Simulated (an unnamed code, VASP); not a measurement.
# One calculation of SnS2, two programs

Contents of POSCAR:

```
SnS2
1.0
    3.6235996058      0.0000000000      0.0000000000
   -1.8117998029      3.1381293118      0.0000000000
    0.0000000000      0.0000000000      5.4175484982
Sn S
1 2
Direct
    0.0000000000      0.0000000000      0.0000000000
    0.3333333333      0.6666666667      0.2720014038
    0.6666666667      0.3333333333      0.7279985962
```

INCAR.step1

```
SYSTEM = SnS2
PREC = Accurate ; ENCUT = 400
EDIFF = 1E-5 ; ISMEAR = 0
SIGMA = 0.05 ; LREAL = .False.
LASPH = .True. ; NELM = 120
ALGO = Normal ; ISIF = 2
LWAVE = .True. ; LCHARG = .False.
NBANDS = 20 ; GGA = PE
GGA_COMPAT = .False.
```

The input INCAR.step2:

```
SYSTEM = SnS2
PREC = Accurate ; ENCUT = 400
EDIFF = 1E-6 ; ISMEAR = 0
SIGMA = 0.05 ; LREAL = .False.
LASPH = .True. ; NELM = 120
ALGO = Normal ; ISIF = 2
LWAVE = .False. ; LCHARG = .False.
GGA = PE ; LHFCALC = .True.
AEXX = 0.1 ; PRECFOCK = Normal
NBANDS = 20 ; ISTART = 1
GGA_COMPAT = .False.
```

KPOINTS

```
Automatic mesh
0
Gamma
  4 4 2
  0 0 0
```

Input for the unnamed code:

```yaml
crystal:
  lattice:
    - [3.6235996058, 0.0, 0.0]
    - [-1.8117998029, 3.1381293118, 0.0]
    - [0.0, 0.0, 5.4175484982]
  atoms:
    - { symbol: Sn, position: [0.0, 0.0, 0.0] }
    - { symbol: S, position: [0.3333333333, 0.6666666667, 0.2720014038] }
    - { symbol: S, position: [0.6666666667, 0.3333333333, 0.7279985962] }
basis:
  ecutwfc: 420
  ecutrho_ratio: 4
kpoints:
  mp_grid: { grid: [4, 4, 2] }
hamiltonian:
  xc: { exchange: pbe, correlation: pbe, exx: { coeff: 0.1 } }
scf:
  occupations: { method: gaussian, width: 0.05 }
  n_extra_bands: 10
output:
  forces: true
  stress: true
  eigenvalues: true
  populations: true
  dos: { projected: true, de: 0.02 }
  write_density: true
  write_potential: true
  elf: true
  volumetric_format: npy
```

Alike in both runs: task single point; functional PBE-based global hybrid with a share of 0.1 of exact exchange; k mesh 4 × 4 × 2; occupations gaussian, width 0.05 eV; no spin polarisation.

|  | VASP | unnamed code |
| --- | --- | --- |
| version | VASP 6.6.1 | unnamed code |
| potentials or method | VASP PAW PBE potentials, release 64 (Sn_d, S) | scalar-relativistic, plane waves, PAW |
| plane-wave cutoff (eV) | 400 | 420 |
| valence electrons in the cell | 26 | 26 |

```csv
,VASP,unnamed code,unnamed code less VASP
gap on the k mesh at the Fermi level (eV),1.90,1.86,-0.040
least direct gap on the mesh (eV),2.21,2.15,-0.066
pressure (GPa),5.5,5.7,+0.24
"traceless stress, the component that is largest in VASP (GPa)",-0.56,-0.60,-0.040
rms of the force components (eV/Å),0.131,0.132,+0.0011
```

VASP's potentials were made for PBE, not for PBE-based global hybrid. Atom by atom the forces differ by 0.001 eV/Å (rms over components). The unnamed code's warnings: stress exchange threshold loose, stress scf threshold loose.

The k mesh is coarse, so the values compare programs but aren't converged.

How long it took:

- unnamed code: 5 s of wall time on 4 threads of an Arm Neoverse V1, started by `dft run input.yaml --threads 4 --pin off --max-ram 8192MiB --backend cpu --events-out ev --progress --plain --runs-dir out`.

Each run was timed once on a host shared with other jobs, which can slow it. A time includes anything else that the run computed. The unnamed code was a development build.
